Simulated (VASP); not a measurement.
Set up this calculation in VASP 6.6.1, as the native input.

```
Task                   : single point
Functional             : PBEsol
Potentials or basis    : VASP PAW PBE potentials, release 64 (Te, Mg)
Cutoff                 : 620 eV
k mesh                 : 11 × 11 × 6
Occupations            : gaussian, width 0.03 eV
Spin                   : no spin polarisation
Tolerance level        : standard
Purpose                : forces
Further INCAR settings : ALGO = Normal; EDIFF = 1e-08
```

The structure of MgTe lies in POSCAR:

```
MgTe
1.0
    4.5200000000      0.0000000000      0.0000000000
   -2.2600000000      3.9144348251      0.0000000000
    0.0000000000      0.0000000000      7.2567000000
Te Mg
2 2
Direct
    0.6666666700      0.3333333300      0.8850000000
    0.3333333300      0.6666666700      0.3850000000
    0.6666666700      0.3333333300      0.5000000000
    0.3333333300      0.6666666700      0.0068212800
```

This cell differs from its parent crystal: last atom moved by 0.05 Å along z, cell strained by -1.0% along z.

These files were run (other wordings do the same):

INCAR

```
ALGO     = Normal         # electronic algorithm
EDIFF    = 1E-8           # SCF threshold, eV
EFERMI   = MIDGAP       
ENCUT    = 620            # plane-wave cutoff, eV
GGA      = PS             # functional
GGA_COMPAT= False        
ISIF     = 2              # what is computed and relaxed
ISMEAR   = 0              # smearing method
LASPH    = True           # aspherical terms in the spheres
LCHARG   = False          # write CHGCAR
LREAL    = False          # projectors in reciprocal space
LWAVE    = False          # write WAVECAR
NELM     = 120            # most SCF steps
PREC     = Accurate       # precision mode
SIGMA    = 0.03           # smearing width, eV
```

KPOINTS

```
Automatic mesh
0
Gamma
  11 11 6
  0 0 0
```

Potentials or basis: VASP PAW PBE potentials, release 64 (Te, Mg).

Run with:

```console
$ cat potpaw_PBE.64/Te/POTCAR potpaw_PBE.64/Mg/POTCAR > POTCAR
$ mpirun -np 1 vasp_std > vasp.out
```

It gave:

* Pressure: 1.6 GPa
* Largest force: 0.211 eV/Å
* Band gap on the k mesh: 2.49 eV

Caveat: the cell differs from its parent crystal (last atom moved by 0.05 Å along z, cell strained by -1.0% along z); the PAW data sets were made with another functional, which shifts forces and pressure a little; spin-orbit coupling is left out, which moves the levels of the heavy elements.

Run time: 100 s on 1 thread of AMD EPYC 9R45 96-Core Processor (Zen 5) (shared host), peak memory 0.38 GiB.
